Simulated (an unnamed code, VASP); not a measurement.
**One calculation of VN, two programs**

```
V N
1.0
     0.00000    2.10263    2.10263
     2.10263    0.00000    2.10263
     2.10263    2.10263    0.00000
V N
1 1
Direct
  0.00000 0.00000 0.00000
  0.50000 0.50000 0.50000
```

Alike in both runs: functional PBE; k mesh 7 × 7 × 7; collinear spin; Hubbard terms V d U = 1.92 eV.

The unnamed code relaxed the structure, and its values are those at the end. VASP's run is a single point on that final structure, the one shown.

```csv
,VASP,unnamed code
version,VASP 6.6.1,unnamed code
potentials or method,"VASP PAW PBE potentials, release 64 (V_sv, N), cutoff 600 eV",PAW plane waves
occupations,"fermi-dirac, width 0.1 eV",fermi-dirac
valence electrons in the cell,18,18
```

```csv
,VASP,unnamed code,unnamed code less VASP
gap on the k mesh at the Fermi level (eV),none,none,-
pressure (GPa),-12.5,0.0,+12.45
net moment per atom (μB),0.00,0.84,+0.843
size of the moment on the site where the two differ most (μB),0.00,1.39,+1.389
```

The net moments are unlike, so the other rows may belong to different states. Site moments also hang on the region over which each program counts them. The programs project onto different local orbitals, so the same U acts differently, and such runs can settle in different states. A gap of «none» marks a metal or a gap that the smearing closes. The unnamed code's warnings: end state compared, filled band counts differ across k points, seeded moment not kept, spin hold released.

The k mesh is coarse, so the values compare programs but aren't converged.

Run times:

|  | unnamed code | VASP |
| --- | --- | --- |
| wall time | 25 s | not given |
| run on | 1 thread | 1 core |
| processor | Intel Xeon Platinum 8559C (Emerald Rapids) | Intel Xeon Platinum 8175M (Skylake/Cascade Lake) |
| launch command | `dft run input.yaml --threads 1 --pin off --max-ram 2560MiB --backend cpu --events-out ev --progress --plain --runs-dir out` | `mpirun -np 1 vasp_std > vasp.out` |

Each time is that of a single run on a shared host, so it is rough. The unnamed code's time covers its whole relaxation, of 9 steps. The unnamed code was a development build.
